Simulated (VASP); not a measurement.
Wanted: the native input for a VASP 6.6.1 run.

```
Task                   : electric field gradients
Functional             : PBEsol
Potentials or basis    : VASP PAW PBE potentials, release 64 (Pd, Te)
Cutoff                 : 400 eV
k mesh                 : 11 × 11 × 11
Occupations            : fermi-dirac, width 0.08 eV
Spin                   : no spin polarisation
Dipole correction      : no
Further INCAR settings : ALGO = Normal; EDIFF = 1e-08; NBANDS = 15
```

The structure of TePd (zincblende type) lies in POSCAR:

```
TePd
1.0
    0.0000000000      2.9845072184      2.9845072184
    2.9845072184      0.0000000000      2.9845072184
    2.9845072184      2.9845072184      0.0000000000
Pd Te
1 1
Direct
    0.0000000000      0.0000000000      0.0000000000
    0.2500000000      0.2500000000      0.2500000000
```

The input as run:

INCAR

```
ALGO = Normal
EDIFF = 1E-8
ENCUT = 400
GGA = PS
GGA_COMPAT = False
ISIF = 2
ISMEAR = -1
LASPH = True
LCHARG = False
LEFG = True
LREAL = False
LWAVE = False
NBANDS = 15
NELM = 120
PREC = Accurate
SIGMA = 0.08
```

KPOINTS

```
k-points
0
Gamma
  11 11 11
```

Potentials or basis: VASP PAW PBE potentials, release 64 (Pd, Te).

Launch:

```console
$ cat potpaw_PBE.64/Pd/POTCAR potpaw_PBE.64/Te/POTCAR > POTCAR
$ mpirun -np 1 vasp_std > vasp.out
```

Results of the run:

The pressure is -1.0 GPa and the band gap on the k mesh is zero (bands 8 and 9 overlap by 3.42 eV). The largest electric field gradient by atom is under 0.05 V/Å² on every atom.

Caveat: the PAW data sets were made with another functional, which shifts forces and pressure a little; spin-orbit coupling is left out, which moves the levels of the heavy elements.

It took 42 s on 1 thread of Intel Xeon 8481C, with other jobs on the host, peak memory 0.18 GiB.
